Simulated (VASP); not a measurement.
# ZnO (P6_3mc) in VASP: single point with PBEsol

Aim: the single point of ZnO with PBEsol.

Program: VASP 6.6.1. These are calculated values, not measurements. Logs are shortened: lines on timing, memory, paths and dates and some standing lists are left out, and cuts for length are marked.

**1. The cell of the first run**

It takes space group P6_3mc (No. 186, hexagonal). The conventional cell has a = 3.150 Å, b = 3.150 Å, c = 5.085 Å, α = 90.00°, β = 90.00°, γ = 120.00°. Zn (site symmetry 3m) has 4 O at 1.92 to 1.93 Å within 2.5 Å. O (site symmetry 3m) has 4 Zn at 1.92 to 1.93 Å within 2.5 Å.

**2. Single point, PBEsol**

INCAR reads:

```
  PREC = Accurate
  ENCUT = 1340
  EDIFF = 1E-6
  ISMEAR = 0
  SIGMA = 0.05
  LREAL = F
  LASPH = T
  NELM = 120
  ALGO = Normal
  ISIF = 2
  LWAVE = F
  LCHARG = T
  GGA = PS
  LELF = T
  LVHAR = T
  NBANDS = 26
  GGA_COMPAT = F
```

KPOINTS reads:

```
regular mesh
0
Gamma
  9 9 6
```

POSCAR reads:

```
ZnO
1.0
    3.1501585339      0.0000000000      0.0000000000
   -1.5750792669      2.7281173164      0.0000000000
    0.0000000000      0.0000000000      5.0849839303
Zn O
2 2
Direct
    0.3333333333      0.6666666667      0.0015754465
    0.6666666667      0.3333333333      0.5015754465
    0.3333333333      0.6666666667      0.3805245535
    0.6666666667      0.3333333333      0.8805245535
```

Potentials or basis: VASP PAW PBE potentials, release 64 (Zn, O_h).

On the command line:

```console
> cat potpaw_PBE.64/Zn/POTCAR potpaw_PBE.64/O_h/POTCAR > POTCAR
> mpirun -np 1 vasp_std > vasp.out
```

OUTCAR:

```text
PREC = Accurate
   ENCUT = 1340
   EDIFF = 1E-6
   ISMEAR = 0
   LREAL = F
   LASPH = T
   NELM = 120
   ISIF = 2
   GGA = PS

 ion  position               nearest neighbor table
   1  0.333  0.667  0.002-   4 1.92   4 1.92   4 1.92   3 1.93
   2  0.667  0.333  0.502-   3 1.92   3 1.92   3 1.92   4 1.93
   3  0.333  0.667  0.381-   2 1.92   2 1.92   2 1.92   1 1.93
   4  0.667  0.333  0.881-   1 1.92   1 1.92   1 1.92   2 1.93

  LATTYP: Found a hexagonal cell.
 ALAT       =     3.1501585339
 C/A-ratio  =     1.6141993730

  Lattice vectors:

 A1 = (   3.1501585339,   0.0000000000,   0.0000000000)
 A2 = (  -1.5750792669,   2.7281173164,   0.0000000000)
 A3 = (   0.0000000000,   0.0000000000,   5.0849839303)

Analysis of symmetry for initial positions (statically):
=====================================================================
 Subroutine PRICEL returns:
 Original cell was already a primitive cell.

 Routine SETGRP: Setting up the symmetry group for a
 hexagonal supercell.

 Subroutine GETGRP returns: Found 12 space group operations
 (whereof  6 operations were pure point group operations)
 out of a pool of 24 trial point group operations.

The static configuration has the point symmetry C_3v.
 The point group associated with its full space group is C_6v.

Analysis of symmetry for dynamics (positions and initial velocities):
=====================================================================
 Subroutine PRICEL returns:
 Original cell was already a primitive cell.

 Routine SETGRP: Setting up the symmetry group for a
 hexagonal supercell.

 Subroutine GETGRP returns: Found 12 space group operations
 (whereof  6 operations were pure point group operations)
 out of a pool of 24 trial point group operations.

The dynamic configuration has the point symmetry C_3v.
 The point group associated with its full space group is C_6v.

 Subroutine INISYM returns: Found 12 space group operations
 (whereof  6 operations are pure point group operations),
 and found     1 'primitive' translations

----------------------------------------------------------------------------------------

                                     Primitive cell

  volume of cell :      43.7004

  direct lattice vectors                    reciprocal lattice vectors
     3.150158534  0.000000000  0.000000000     0.317444341  0.183276576  0.000000000
    -1.575079267  2.728117316  0.000000000     0.000000000  0.366553152  0.000000000
     0.000000000  0.000000000  5.084983930     0.000000000  0.000000000  0.196657455

  length of vectors
     3.150158534  3.150158534  5.084983930     0.366553152  0.366553152  0.196657455

  position of ions in fractional coordinates (direct lattice)
     0.333333333  0.666666667  0.001575446
     0.666666667  0.333333333  0.501575446
     0.333333333  0.666666667  0.380524554
     0.666666667  0.333333333  0.880524554

  ion indices of the primitive-cell ions
   primitive index   ion index
                 1           1
                 2           2
                 3           3
                 4           4

----------------------------------------------------------------------------------------

 KPOINTS: regular mesh

Automatic generation of k-mesh.
 Grid dimensions read from file:
 generate k-points for:    9    9    6

 Generating k-lattice:

  Cartesian coordinates                     Fractional coordinates (reciprocal lattice)
     0.035271593  0.020364064  0.000000000     0.111111111  0.000000000  0.000000000
     0.000000000  0.040728128  0.000000000     0.000000000  0.111111111  0.000000000
     0.000000000  0.000000000  0.032776243     0.000000000  0.000000000  0.166666667

  Length of vectors
     0.040728128  0.040728128  0.032776243

  Shift w.r.t. Gamma in fractional coordinates (k-lattice)
     0.000000000  0.000000000  0.000000000

 Subroutine IBZKPT returns following result:
 ===========================================

 Found     48 irreducible k-points:

 Following reciprocal coordinates:
            Coordinates               Weight
  0.000000  0.000000  0.000000      1.000000
  0.111111  0.000000  0.000000      6.000000
  0.222222  0.000000  0.000000      6.000000
  0.333333  0.000000  0.000000      6.000000
  0.444444  0.000000  0.000000      6.000000
  0.111111  0.111111  0.000000      6.000000
[... 16 lines left out ...]
  0.333333  0.222222  0.166667     24.000000
  0.333333  0.333333  0.166667      4.000000
 [... further k-points ...]
   k-points           NKPTS =     48   k-points in BZ     NKDIM =     48   number of bands    NBANDS=     26
   number of dos      NEDOS =    301   number of ions     NIONS =      4
   total plane-waves  NPLWV = 102400
   dimension x,y,z NGX =    40 NGY =   40 NGZ =   64
   dimension x,y,z NGXF=    80 NGYF=   80 NGZF=  128
   ions per type =               2   2
   NGX,Y,Z   is equivalent  to a cutoff of  21.11, 21.11, 20.92 a.u.
   NGXF,Y,Z  is equivalent  to a cutoff of  42.22, 42.22, 41.85 a.u.
 SYSTEM =  unknown system
   PREC   = accura    normal or accurate (medium, high low for compatibility)
   ISTART =      0    job   : 0-new  1-cont  2-samecut
   ICHARG =      2    charge: 1-file 2-atom 10-const
   ISPIN  =      1    spin polarized calculation?
   LNONCOLLINEAR =      F non collinear calculations
   LSORBIT =      F    spin-orbit coupling
   LASPH  =      T    aspherical Exc in radial PAW
   ENCUT  = 1340.0 eV  98.49 Ry    9.92 a.u.   9.40  9.40 15.18*2*pi/ulx,y,z
   NELM   =    120;   NELMIN=  2; NELMDL= -5     # of ELM steps
   EDIFF  = 0.1E-05   stopping-criterion for ELM
   LREAL  =      F    real-space projection
   EDIFFG = 0.1E-04   stopping-criterion for IOM
   NSW    =      0    number of steps for IOM
   IBRION =     -1    ionic relax: 0-MD 1-quasi-New 2-CG
   NFREE  =      0    steps in history (QN), initial steepest desc. (CG)
   ISIF   =      2    stress and relaxation
   ISYM   =      2    0-nonsym 1-usesym 2-fastsym
   POTIM  = 0.5000    time-step for ionic-motion
   TEBEG  =    0.0;   TEEND  =   0.0 temperature during run
   PSTRESS=    0.0 pullay stress
   NELECT =      36.0000    total number of electrons
   NUPDOWN=      -1.0000    fix difference up-down
   EMIN   =  10.00;   EMAX   =-10.00  energy-range for DOS
   EFERMI =   0.00;   METHOD = LEGACY
   ISMEAR =     0;   SIGMA  =   0.05  broadening in eV -4-tet -1-fermi 0-gaus
   EFERMI_NEDOS =   21; number of points for ismear=-14 and -15
   IALGO  =     38    algorithm
   IMIX   =      4    mixing-type and parameters
     AMIX     =   0.40;   BMIX     =  1.00
     AMIX_MAG =   1.60;   BMIX_MAG =  1.00
  volume/ion in A,a.u.               =      10.93        73.73
  Fermi-wavevector in a.u.,A,eV,Ry     =   1.534666  2.900099 32.044455  2.355201
  Thomas-Fermi vector in A             =   2.641562
   LORBIT       =      0    0 simple, 1 ext, 2 COOP (PROOUT), +10 PAW based schemes
   GGA     = PS    functional components
   LHFCALC =     F    Hartree Fock is set to
   AEXX    =    0.0000 exact exchange contribution
   IVDW    =     0    specifies the selected vdW correction
   LEPSILON=     F    determine dielectric tensor
   LRPA    =     F    only Hartree local field effects (RPA)
 non-spin polarized calculation
 Gauss-broadening in eV      SIGMA  =   0.05
  energy-cutoff  :     1340.00
  volume of cell :       43.70
 maximum number of plane-waves:      4914
 NGX is ok and might be reduce to    40

 number of electron      36.0000002 magnetization

 Free energy of the ion-electron system (eV)
  ---------------------------------------------------
  ext. energy  EPLUGINS =         0.00000000
  ---------------------------------------------------
  free energy    TOTEN  =       -19.26820103 eV

  energy without entropy =      -19.26820103  energy(sigma->0) =      -19.26820103

 E-fermi :   2.4651     XC(G=0): -11.6574

 val. band max:        2.2269966902   @ k =   0.0000   0.0000   0.0000
 cond. band min:       3.0248170305   @ k =   0.0000   0.0000   0.0000
 fundamental gap:      0.7978203403
 Fermi energy:         2.4651433231

 k-point     1 :       0.0000    0.0000    0.0000
  band No.  band energies     occupation
      1     -16.5628      2.00000
      2     -15.6812      2.00000
      3      -4.2183      2.00000
      4      -3.9665      2.00000
      5      -3.9665      2.00000
      6      -3.9134      2.00000
[... 18 lines left out ...]
     25      16.8512      0.00000
     26      16.8512      0.00000

 k-point     2 :       0.1111    0.0000    0.0000
  band No.  band energies     occupation
      1     -16.4809      2.00000
      2     -15.6446      2.00000
      3      -4.1333      2.00000
      4      -4.0358      2.00000
      5      -3.9220      2.00000
      6      -3.8680      2.00000
[... 18 lines left out ...]
     25      16.8047      0.00000
     26      17.0276      0.00000

 k-point     3 :       0.2222    0.0000    0.0000
  band No.  band energies     occupation
      1     -16.2615      2.00000
      2     -15.5564      2.00000
      3      -4.2966      2.00000
      4      -3.9113      2.00000
      5      -3.8173      2.00000
      6      -3.7730      2.00000
[... 18 lines left out ...]
     25      15.9357      0.00000
     26      16.9692      0.00000

 k-point     4 :       0.3333    0.0000    0.0000
  band No.  band energies     occupation
      1     -15.9809      2.00000
      2     -15.4738      2.00000
      3      -4.4284      2.00000
      4      -4.0080      2.00000
      5      -3.7218      2.00000
      6      -3.5581      2.00000
[... 18 lines left out ...]
     25      15.9850      0.00000
     26      16.8228      0.00000
[... 496 lines left out ...]
      1     -15.8165      2.00000
      2     -15.4737      2.00000
      3      -4.2580      2.00000
      4      -4.1328      2.00000
      5      -3.6572      2.00000
      6      -3.6337      2.00000
[... 18 lines left out ...]
     25      14.3647      0.00000
     26      17.8051      0.00000

 k-point    23 :       0.3333    0.2222    0.1667
  band No.  band energies     occupation
      1     -15.6347      2.00000
      2     -15.4663      2.00000
      3      -4.1526      2.00000
      4      -3.9781      2.00000
      5      -3.7233      2.00000
      6      -3.5210      2.00000
[... 18 lines left out ...]
     25      15.1739      0.00000
     26      16.9609      0.00000

 k-point    24 :       0.3333    0.3333    0.1667
  band No.  band energies     occupation
      1     -15.5184      2.00000
      2     -15.5184      2.00000
      3      -4.0417      2.00000
      4      -3.7711      2.00000
      5      -3.7711      2.00000
      6      -3.4742      2.00000
[... 18 lines left out ...]
     25      15.7664      0.00000
     26      17.3151      0.00000

 [... further k-points ...]

------------------------ aborting loop because EDIFF is reached ----------------------------------------

  FORCE on cell =-STRESS in cart. coord.  units (eV):
  Direction    XX          YY          ZZ          XY          YZ          ZX
  --------------------------------------------------------------------------------------
  -------------------------------------------------------------------------------------
  Total        3.8285887      3.8285887      3.8176839      0.0000000      0.0000000      0.0000000
  in kB      140.3667527    140.3667527    139.9669531      0.0000000      0.0000000      0.0000000
  external PRESSURE =     140.2334861 kB  Pullay stress =       0.0000000 kB

 VOLUME and BASIS-vectors are now :
 -----------------------------------------------------------------------------
  energy-cutoff  :     1340.00
  volume of cell :       43.70
      direct lattice vectors                 reciprocal lattice vectors
     3.150158534  0.000000000  0.000000000     0.317444341  0.183276576  0.000000000
    -1.575079267  2.728117316  0.000000000     0.000000000  0.366553152  0.000000000
     0.000000000  0.000000000  5.084983930     0.000000000  0.000000000  0.196657455

 POSITION                                       TOTAL-FORCE (eV/Angst)
 -----------------------------------------------------------------------------------
     -0.00000      1.81874      0.00801        -0.000000      0.000000      0.006264
      1.57508      0.90937      2.55050         0.000000     -0.000000      0.006264
     -0.00000      1.81874      1.93496        -0.000000     -0.000000     -0.006264
      1.57508      0.90937      4.47745         0.000000      0.000000     -0.006264
 -----------------------------------------------------------------------------------
    total drift:                               -0.000000      0.000000     -0.000616

  FREE ENERGIE OF THE ION-ELECTRON SYSTEM (eV)
  ---------------------------------------------------
  free  energy   TOTEN  =       -19.2682010347 eV

  energy  without entropy=      -19.2682010347  energy(sigma->0) =      -19.26820103
```

Run time: 3.6 min. Hardware: 1 thread of Intel Xeon Platinum 8488C (Sapphire Rapids), shared host; peak memory 0.42 GiB.

What came out:

```
Free energy            : -19.2682 eV
Pressure               : 14.0 GPa
Largest force          : 0.006 eV/Å
Band gap on the k mesh : 0.80 eV
```

Forces on the atoms (eV/Å):
```
Zn   0.000  0.000  0.006
Zn   0.000  0.000  0.006
O    0.000  0.000 -0.006
O    0.000  0.000 -0.006
```

Levels at points of the mesh, in eV from the valence-band top:
```csv
k point,band 16,band 17,band 18,band 19,band 20,band 21
"(0.00, 0.00, 0.00)",-0.12,0.00,0.00,0.80,5.43,8.35
"(0.00, 0.00, 0.50)",-0.45,-0.45,-0.45,3.55,3.55,10.25
```

Caveat: the cell stands under pressure; semilocal functionals underestimate gaps, and a narrow one can read as zero; the PAW data sets were made with another functional, which shifts forces and pressure a little.
